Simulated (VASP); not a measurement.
# MgF2 (Fm-3m) in VASP: notebook

Runs on MgF2. Level: PBE. Tasks: single point.

All numbers are computed with VASP 6.6.1; they aren't measurements. Logs are shortened: lines on timing, memory, paths and dates and some standing lists are left out, and cuts for length are marked.

### 1 The cell of the first run

Symmetry: Fm-3m, No. 225, cubic system. Conventional cell: a = 5.085 Å, b = 5.085 Å, c = 5.085 Å, α = 90.00°, β = 90.00°, γ = 90.00°. Within 2.9 Å of Mg (site symmetry m-3m) lie 8 F at 2.20 Å. F (site symmetry -43m) has 4 Mg at 2.20 Å and 6 F at 2.54 Å within 2.9 Å.

### 2 Single point, PBE

INCAR reads:

```
SYSTEM = MgF2
  PREC = Accurate
  ENCUT = 600
  EDIFF = 1E-6
  ISMEAR = 0
  SIGMA = 0.1
  LREAL = .FALSE.
  LASPH = .TRUE.
  NELM = 120
  ALGO = Normal
  ISIF = 2
  LWAVE = .FALSE.
  LCHARG = .TRUE.
  GGA = PE
  LELF = .TRUE.
  LVHAR = .TRUE.
  NBANDS = 15
  GGA_COMPAT = .FALSE.
```

KPOINTS reads:

```
Automatic mesh
0
G
  6 6 6
  0 0 0
```

POSCAR reads:

```
MgF2
1.0
    0.0000000000      2.5423616512      2.5423616512
    2.5423616512      0.0000000000      2.5423616512
    2.5423616512      2.5423616512      0.0000000000
Mg F
1 2
Direct
    0.0000000000      0.0000000000      0.0000000000
    0.7500000000      0.7500000000      0.7500000000
    0.2500000000      0.2500000000      0.2500000000
```

Potentials or basis: VASP PAW PBE potentials, release 64 (Mg, F).

On the command line:

```bash
$ cat potpaw_PBE.64/Mg/POTCAR potpaw_PBE.64/F/POTCAR > POTCAR
$ mpirun -np 1 vasp_std > vasp.out
```

OUTCAR:

```text
SYSTEM = MgF2
   PREC = Accurate
   ENCUT = 600
   EDIFF = 1E-6
   ISMEAR = 0
   LREAL = .FALSE.
   LASPH = .TRUE.
   NELM = 120
   ISIF = 2
   GGA = PE

 ion  position               nearest neighbor table
   1  0.000  0.000  0.000-   2 2.20   2 2.20   2 2.20   2 2.20   3 2.20   3 2.20   3 2.20   3 2.20

   2  0.750  0.750  0.750-   1 2.20   1 2.20   1 2.20   1 2.20
   3  0.250  0.250  0.250-   1 2.20   1 2.20   1 2.20   1 2.20

  LATTYP: Found a face centered cubic cell.
 ALAT       =     5.0847233024

  Lattice vectors:

 A1 = (   0.0000000000,   2.5423616512,   2.5423616512)
 A2 = (   2.5423616512,   0.0000000000,   2.5423616512)
 A3 = (   2.5423616512,   2.5423616512,   0.0000000000)

Analysis of symmetry for initial positions (statically):
=====================================================================
 Subroutine PRICEL returns:
 Original cell was already a primitive cell.

 Routine SETGRP: Setting up the symmetry group for a
 face centered cubic supercell.

 Subroutine GETGRP returns: Found 48 space group operations
 (whereof 48 operations were pure point group operations)
 out of a pool of 48 trial point group operations.

The static configuration has the point symmetry O_h .

Analysis of symmetry for dynamics (positions and initial velocities):
=====================================================================
 Subroutine PRICEL returns:
 Original cell was already a primitive cell.

 Routine SETGRP: Setting up the symmetry group for a
 face centered cubic supercell.

 Subroutine GETGRP returns: Found 48 space group operations
 (whereof 48 operations were pure point group operations)
 out of a pool of 48 trial point group operations.

The dynamic configuration has the point symmetry O_h .

 Subroutine INISYM returns: Found 48 space group operations
 (whereof 48 operations are pure point group operations),
 and found     1 'primitive' translations

----------------------------------------------------------------------------------------

                                     Primitive cell

  volume of cell :      32.8656

  direct lattice vectors                    reciprocal lattice vectors
     0.000000000  2.542361651  2.542361651    -0.196667535  0.196667535  0.196667535
     2.542361651  0.000000000  2.542361651     0.196667535 -0.196667535  0.196667535
     2.542361651  2.542361651  0.000000000     0.196667535  0.196667535 -0.196667535

  length of vectors
     3.595442328  3.595442328  3.595442328     0.340638163  0.340638163  0.340638163

  position of ions in fractional coordinates (direct lattice)
     0.000000000  0.000000000  0.000000000
     0.750000000  0.750000000  0.750000000
     0.250000000  0.250000000  0.250000000

  ion indices of the primitive-cell ions
   primitive index   ion index
                 1           1
                 2           2
                 3           3

----------------------------------------------------------------------------------------

 KPOINTS: Automatic mesh

Automatic generation of k-mesh.
 Grid dimensions read from file:
 generate k-points for:    6    6    6

 Generating k-lattice:

  Cartesian coordinates                     Fractional coordinates (reciprocal lattice)
    -0.032777923  0.032777923  0.032777923     0.166666667  0.000000000  0.000000000
     0.032777923 -0.032777923  0.032777923     0.000000000  0.166666667  0.000000000
     0.032777923  0.032777923 -0.032777923     0.000000000  0.000000000  0.166666667

  Length of vectors
     0.056773027  0.056773027  0.056773027

  Shift w.r.t. Gamma in fractional coordinates (k-lattice)
     0.000000000  0.000000000  0.000000000

 Subroutine IBZKPT returns following result:
 ===========================================

 Found     16 irreducible k-points:

 Following reciprocal coordinates:
            Coordinates               Weight
  0.000000  0.000000  0.000000      1.000000
  0.166667  0.000000  0.000000      8.000000
  0.333333  0.000000  0.000000      8.000000
  0.500000  0.000000  0.000000      4.000000
  0.166667  0.166667  0.000000      6.000000
  0.333333  0.166667  0.000000     24.000000
[... 8 lines left out ...]
 -0.333333  0.333333  0.166667     24.000000
 -0.333333  0.500000  0.166667     12.000000
   k-points           NKPTS =     16   k-points in BZ     NKDIM =     16   number of bands    NBANDS=     15
   number of dos      NEDOS =    301   number of ions     NIONS =      3
   total plane-waves  NPLWV =  27000
   dimension x,y,z NGX =    30 NGY =   30 NGZ =   30
   dimension x,y,z NGXF=    60 NGYF=   60 NGZF=   60
   ions per type =               1   2
   NGX,Y,Z   is equivalent  to a cutoff of  13.87, 13.87, 13.87 a.u.
   NGXF,Y,Z  is equivalent  to a cutoff of  27.74, 27.74, 27.74 a.u.
 SYSTEM =  MgF2
   PREC   = accura    normal or accurate (medium, high low for compatibility)
   ISTART =      0    job   : 0-new  1-cont  2-samecut
   ICHARG =      2    charge: 1-file 2-atom 10-const
   ISPIN  =      1    spin polarized calculation?
   LNONCOLLINEAR =      F non collinear calculations
   LSORBIT =      F    spin-orbit coupling
   LASPH  =      T    aspherical Exc in radial PAW
   ENCUT  =  600.0 eV  44.10 Ry    6.64 a.u.   7.18  7.18  7.18*2*pi/ulx,y,z
   NELM   =    120;   NELMIN=  2; NELMDL= -5     # of ELM steps
   EDIFF  = 0.1E-05   stopping-criterion for ELM
   LREAL  =      F    real-space projection
   EDIFFG = 0.1E-04   stopping-criterion for IOM
   NSW    =      0    number of steps for IOM
   IBRION =     -1    ionic relax: 0-MD 1-quasi-New 2-CG
   NFREE  =      0    steps in history (QN), initial steepest desc. (CG)
   ISIF   =      2    stress and relaxation
   ISYM   =      2    0-nonsym 1-usesym 2-fastsym
   POTIM  = 0.5000    time-step for ionic-motion
   TEBEG  =    0.0;   TEEND  =   0.0 temperature during run
   PSTRESS=    0.0 pullay stress
   NELECT =      16.0000    total number of electrons
   NUPDOWN=      -1.0000    fix difference up-down
   EMIN   =  10.00;   EMAX   =-10.00  energy-range for DOS
   EFERMI =   0.00;   METHOD = LEGACY
   ISMEAR =     0;   SIGMA  =   0.10  broadening in eV -4-tet -1-fermi 0-gaus
   EFERMI_NEDOS =   21; number of points for ismear=-14 and -15
   IALGO  =     38    algorithm
   IMIX   =      4    mixing-type and parameters
     AMIX     =   0.40;   BMIX     =  1.00
     AMIX_MAG =   1.60;   BMIX_MAG =  1.00
  volume/ion in A,a.u.               =      10.96        73.93
  Fermi-wavevector in a.u.,A,eV,Ry     =   1.287857  2.433696 22.566277  1.658575
  Thomas-Fermi vector in A             =   2.419846
   LORBIT       =      0    0 simple, 1 ext, 2 COOP (PROOUT), +10 PAW based schemes
   GGA     = PE    functional components
   LHFCALC =     F    Hartree Fock is set to
   AEXX    =    0.0000 exact exchange contribution
   IVDW    =     0    specifies the selected vdW correction
   LEPSILON=     F    determine dielectric tensor
   LRPA    =     F    only Hartree local field effects (RPA)
 non-spin polarized calculation
 Gauss-broadening in eV      SIGMA  =   0.10
  energy-cutoff  :      600.00
  volume of cell :       32.87
 maximum number of plane-waves:      1113
 NGX is ok and might be reduce to    30
   NGX = 15   NGY = 15   NGZ = 15

 number of electron      15.9999987 magnetization

 Free energy of the ion-electron system (eV)
  ---------------------------------------------------
  ext. energy  EPLUGINS =         0.00000000
  ---------------------------------------------------
  free energy    TOTEN  =       -15.26007929 eV

  energy without entropy =      -15.26007929  energy(sigma->0) =      -15.26007929

 E-fermi :  -0.0334     XC(G=0):  -9.7776

 val. band max:       -0.4778123974   @ k =   0.5000   0.5000   0.0000
 cond. band min:       5.3356180393   @ k =   0.0000   0.0000   0.0000
 fundamental gap:      5.8134304367
 Fermi energy:        -0.0334348780

 k-point     1 :       0.0000    0.0000    0.0000
  band No.  band energies     occupation
      1     -21.4552      2.00000
      2     -19.8733      2.00000
      3      -2.8626      2.00000
      4      -2.8626      2.00000
      5      -2.8626      2.00000
      6      -1.0729      2.00000
      7      -1.0729      2.00000
      8      -1.0729      2.00000
      9       5.3356      0.00000
     10      13.9146      0.00000
     11      13.9146      0.00000
     12      13.9146      0.00000
     13      17.5717      0.00000
     14      17.5717      0.00000
     15      20.0281      0.00000

 k-point     2 :       0.1667    0.0000    0.0000
  band No.  band energies     occupation
      1     -21.3389      2.00000
      2     -19.9720      2.00000
      3      -2.8737      2.00000
      4      -2.7848      2.00000
      5      -2.7848      2.00000
      6      -1.5303      2.00000
      7      -1.2454      2.00000
      8      -1.2454      2.00000
      9       6.2293      0.00000
     10      13.0843      0.00000
     11      14.3317      0.00000
     12      14.3317      0.00000
     13      17.5451      0.00000
     14      17.5451      0.00000
     15      21.1092      0.00000

 k-point     3 :       0.3333    0.0000    0.0000
  band No.  band energies     occupation
      1     -21.0299      2.00000
      2     -20.2442      2.00000
      3      -2.8898      2.00000
      4      -2.5455      2.00000
      5      -2.5455      2.00000
      6      -2.2826      2.00000
      7      -1.6686      2.00000
      8      -1.6686      2.00000
      9       8.1861      0.00000
     10      11.7842      0.00000
     11      15.3774      0.00000
     12      15.3774      0.00000
     13      17.3731      0.00000
     14      17.3731      0.00000
     15      20.6869      0.00000
[... 199 lines left out ...]
 k-point    15 :      -0.3333    0.3333    0.1667
  band No.  band energies     occupation
      1     -20.6002      2.00000
      2     -20.5941      2.00000
      3      -3.9489      2.00000
      4      -3.8193      2.00000
      5      -2.2875      2.00000
      6      -2.2732      2.00000
      7      -0.8836      2.00000
      8      -0.8237      2.00000
      9      10.9151      0.00000
     10      11.0172      0.00000
     11      13.9143      0.00000
     12      14.0123      0.00000
     13      17.0794      0.00000
     14      18.1029      0.00000
     15      21.8787      0.00000

 k-point    16 :      -0.3333    0.5000    0.1667
  band No.  band energies     occupation
      1     -20.7069      2.00000
      2     -20.4630      2.00000
      3      -4.3776      2.00000
      4      -3.8173      2.00000
      5      -2.9125      2.00000
      6      -1.5628      2.00000
      7      -0.7178      2.00000
      8      -0.5510      2.00000
      9      11.0822      0.00000
     10      11.6594      0.00000
     11      12.1507      0.00000
     12      14.2929      0.00000
     13      16.8350      0.00000
     14      19.6867      0.00000
     15      20.2525      0.00000

------------------------ aborting loop because EDIFF is reached ----------------------------------------

  FORCE on cell =-STRESS in cart. coord.  units (eV):
  Direction    XX          YY          ZZ          XY          YZ          ZX
  --------------------------------------------------------------------------------------
  -------------------------------------------------------------------------------------
  Total       -1.1901811     -1.1901811     -1.1901811      0.0000000     -0.0000000     -0.0000000
  in kB      -58.0205237    -58.0205237    -58.0205237      0.0000000     -0.0000000     -0.0000000
  external PRESSURE =     -58.0205237 kB  Pullay stress =       0.0000000 kB

 VOLUME and BASIS-vectors are now :
 -----------------------------------------------------------------------------
  energy-cutoff  :      600.00
  volume of cell :       32.87
      direct lattice vectors                 reciprocal lattice vectors
     0.000000000  2.542361651  2.542361651    -0.196667535  0.196667535  0.196667535
     2.542361651  0.000000000  2.542361651     0.196667535 -0.196667535  0.196667535
     2.542361651  2.542361651  0.000000000     0.196667535  0.196667535 -0.196667535

 POSITION                                       TOTAL-FORCE (eV/Angst)
 -----------------------------------------------------------------------------------
      0.00000      0.00000      0.00000         0.000000      0.000000      0.000000
      3.81354      3.81354      3.81354        -0.000000     -0.000000      0.000000
      1.27118      1.27118      1.27118         0.000000      0.000000     -0.000000
 -----------------------------------------------------------------------------------
    total drift:                               -0.000000      0.000000      0.000000

  FREE ENERGIE OF THE ION-ELECTRON SYSTEM (eV)
  ---------------------------------------------------
  free  energy   TOTEN  =       -15.2600792934 eV

  energy  without entropy=      -15.2600792934  energy(sigma->0) =      -15.26007929
```

It took 27 s on 1 thread of Intel Xeon 8259CL, shared host; peak memory 0.17 GiB.

Results:

```yaml
Free_energy: -15.2601 eV
Pressure: -5.8 GPa
Band_gap_on_the_k_mesh: 5.81 eV (least direct gap 6.41 eV)
```

Levels at points of the mesh, in eV from the valence-band top:
```csv
k point,band 4,band 5,band 6,band 7,band 8,band 9,band 10,band 11,band 12,band 13
"(0.00, 0.00, 0.00)",-2.38,-2.38,-0.60,-0.60,-0.60,5.81,14.39,14.39,14.39,18.05
"(0.50, 0.00, 0.00)",-2.19,-1.68,-1.68,-1.67,-1.67,10.64,10.76,16.68,16.68,17.52
"(0.50, 0.50, 0.00)",-3.04,-3.04,-0.31,-0.31,0.00,11.10,11.67,12.27,16.67,16.67
```

Caveat: the cell stands under tension. A k mesh can miss the band edges.

### 3 Single point, PBE

This run uses another cell than the first one, of 10.41 Å³/atom.

INCAR reads:

```
PREC = Accurate
ENCUT = 600
EDIFF = 1E-6
ISMEAR = 0
SIGMA = 0.02
LREAL = F
LASPH = T
NELM = 120
ALGO = Normal
ISIF = 2
LWAVE = F
LCHARG = F
GGA = PE
NBANDS = 15
GGA_COMPAT = F
```

KPOINTS reads:

```
Automatic mesh
0
Gamma
  8 8 8
```

POSCAR reads:

```
MgF2
1.0
    0.0000000000      2.4996468352      2.4996468352
    2.4996468352      0.0000000000      2.4996468352
    2.4996468352      2.4996468352      0.0000000000
Mg F
1 2
Direct
    0.0000000000      0.0000000000      0.0000000000
    0.7500000000      0.7500000000      0.7500000000
    0.2500000000      0.2500000000      0.2500000000
```

Potentials or basis: VASP PAW PBE potentials, release 64 (Mg, F).

On the command line:

```bash
$ cat potpaw_PBE.64/Mg/POTCAR potpaw_PBE.64/F/POTCAR > POTCAR
$ mpirun -np 1 vasp_std > vasp.out
```

OUTCAR:

```text
PREC = Accurate
   ENCUT = 600
   EDIFF = 1E-6
   ISMEAR = 0
   LREAL = F
   LASPH = T
   NELM = 120
   ISIF = 2
   GGA = PE

 ion  position               nearest neighbor table
   1  0.000  0.000  0.000-   2 2.16   2 2.16   2 2.16   2 2.16   3 2.16   3 2.16   3 2.16   3 2.16

   2  0.750  0.750  0.750-   1 2.16   1 2.16   1 2.16   1 2.16
   3  0.250  0.250  0.250-   1 2.16   1 2.16   1 2.16   1 2.16

  LATTYP: Found a face centered cubic cell.
 ALAT       =     4.9992936704
[... 625 lines left out ...]

  FORCE on cell =-STRESS in cart. coord.  units (eV):
  Direction    XX          YY          ZZ          XY          YZ          ZX
  --------------------------------------------------------------------------------------
  -------------------------------------------------------------------------------------
  Total       -0.2224984     -0.2224984     -0.2224984      0.0000000     -0.0000000     -0.0000000
  in kB      -11.4122565    -11.4122565    -11.4122565      0.0000000     -0.0000000     -0.0000000
  external PRESSURE =     -11.4122565 kB  Pullay stress =       0.0000000 kB

 VOLUME and BASIS-vectors are now :
 -----------------------------------------------------------------------------
  energy-cutoff  :      600.00
  volume of cell :       31.24
      direct lattice vectors                 reciprocal lattice vectors
     0.000000000  2.499646835  2.499646835    -0.200028257  0.200028257  0.200028257
     2.499646835  0.000000000  2.499646835     0.200028257 -0.200028257  0.200028257
     2.499646835  2.499646835  0.000000000     0.200028257  0.200028257 -0.200028257

 POSITION                                       TOTAL-FORCE (eV/Angst)
 -----------------------------------------------------------------------------------
      0.00000      0.00000      0.00000         0.000000     -0.000000      0.000000
      3.74947      3.74947      3.74947        -0.000000      0.000000      0.000000
      1.24982      1.24982      1.24982         0.000000      0.000000     -0.000000
 -----------------------------------------------------------------------------------
    total drift:                                0.000000      0.000000      0.000000

  FREE ENERGIE OF THE ION-ELECTRON SYSTEM (eV)
  ---------------------------------------------------
  free  energy   TOTEN  =       -15.2909759089 eV

  energy  without entropy=      -15.2909759089  energy(sigma->0) =      -15.29097591
```

stdout:

```text
POSCAR found type information on POSCAR MgF
 POSCAR found :  2 types and       3 ions
 scaLAPACK will be used
 LDA part: xc-table for (Slater+PW92), standard interpolation
 POSCAR, INCAR and KPOINTS ok, starting setup
 FFT: planning ... GRIDC
 FFT: planning ... GRID_SOFT
 FFT: planning ... GRID
 WAVECAR not read
 entering main loop
```

Wall time 31 s (1 thread of Intel Xeon 8259CL, shared host); peak memory 0.16 GiB.

What came out:

| Item | Value |
| --- | --- |
| Free energy | -15.2910 eV |
| Pressure | -1.1 GPa |
| Band gap on the k mesh | 6.14 eV (least direct gap 6.78 eV) |

Levels at points of the mesh, in eV from the valence-band top:
```
           k point  band 4  band 5  band 6  band 7  band 8  band 9  band 10  band 11  band 12  band 13
(0.00, 0.00, 0.00)   -2.57   -2.57   -0.64   -0.64   -0.64    6.14    14.72    14.72    14.72    18.32
(0.50, 0.00, 0.00)   -2.34   -1.82   -1.82   -1.79   -1.79   11.05    11.19    17.24    17.24    17.86
(0.50, 0.50, 0.00)   -3.25   -3.25   -0.33   -0.33    0.00   11.30    12.12    12.76    17.28    17.28
```
